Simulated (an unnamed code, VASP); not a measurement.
# AlN in VASP and in the unnamed code

```
Al N
1.0
     3.11100    0.00000    0.00000
    -1.55550    2.69421    0.00000
     0.00000    0.00000    5.02778
Al N
2 2
Direct
  0.33333 0.66667 0.00000
  0.66667 0.33333 0.50000
  0.33333 0.66667 0.38500
  0.66667 0.33333 0.88500
```

Change from the starting cell: zz strain of +1 %, crystal datasets.

Alike in both runs: task electric field gradients; functional PBEsol; k mesh 11 × 11 × 6; occupations fermi-dirac, width 0.02 eV; no spin polarisation.

```csv
,VASP,unnamed code
version,VASP 6.6.1,unnamed code
potentials or method,"VASP PAW PBE potentials, release 64 (Al, N), cutoff 520 eV","all-electron PAW with datasets made for the crystal, scalar-relativistic"
```

|  | VASP | unnamed code | unnamed code less VASP |
| --- | --- | --- | --- |
| gap on the k mesh at the Fermi level (eV) | 4.03 | 4.02 | -0.006 |
| pressure (GPa) | -1.3 | -1.4 | -0.11 |
| traceless stress, the component that is largest in VASP (GPa) | -3.65 | -3.58 | +0.064 |
| rms of the force components (eV/Å) | 0.162 | 0.160 | -0.0016 |
| size of Vzz on the site where it differs most (V/Å²) | 10.7 | 10.2 | -0.47 |

VASP's potentials were made for PBE, not for PBEsol. Atom by atom the forces differ by 0.002 eV/Å (rms over components). The unnamed code ran all-electron here, and VASP with PAW potentials.

Time and hardware:

- unnamed code: 11 s of wall time on 1 thread of an Arm Neoverse V2, started by `dft run input.yaml --threads 1 --pin off --max-ram 6144MiB --backend cpu --events-out ev --progress --plain --runs-dir out`.

Each time is that of a single run on a host shared with other jobs, which can slow it. A run may also have computed things that aren't shown. The unnamed code was a development build.
